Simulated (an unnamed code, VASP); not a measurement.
## One calculation of Pb, two programs

```
Pb
1.0
     3.01821   -1.73857    0.00000
     3.01821    1.73857    0.00000
    -2.10126    0.00000    6.05432
Pb
2
Direct
  0.90851 0.90851 0.72629
  0.09149 0.09149 0.27371
```

Alike in both runs: task single point; functional PBEsol; k mesh 9 × 9 × 5; occupations fermi-dirac, width 0.05 eV; no spin polarisation.

```csv
,VASP,unnamed code
version,VASP 6.6.1,unnamed code
potentials or method,"VASP PAW PBE potentials, release 64 (Pb_d)",unnamed-code PAW
plane-wave cutoff (eV),520,420
valence electrons in the cell,28,28
```

|  | VASP | unnamed code | unnamed code less VASP |
| --- | --- | --- | --- |
| gap on the k mesh at the Fermi level (eV) | none | none | - |
| pressure (GPa) | -1.0 | -1.0 | +0.04 |
| rms of the force components (eV/Å) | 0.059 | 0.059 | -0.0004 |

VASP's potentials were made for PBE, not for PBEsol. Atom by atom the forces differ by 0.000 eV/Å (rms over components). A gap of «none» marks a metal or a gap that the smearing closes. The functional is the same, so the differences come from potentials, cutoffs and numerics.

Neither program's run includes spin-orbit coupling.

Run times:

|  | VASP | unnamed code |
| --- | --- | --- |
| wall time | not given | 6.4 s |
| run on | 1 core | 2 threads |
| processor | Intel Xeon Platinum 8488C (Sapphire Rapids) | Intel Xeon at 2.5 GHz (Skylake/Cascade Lake) |
| launch command | `mpirun -np 1 vasp_std > vasp.out` | `dft run input.yaml --threads 2 --pin off --max-ram 5632MiB --backend cpu --events-out ev --progress --plain --runs-dir out` |

Each time is that of a single run on a shared host, so it is rough. A run may also have computed things that aren't shown. The unnamed code was a development build. These times show the scale of the cost.
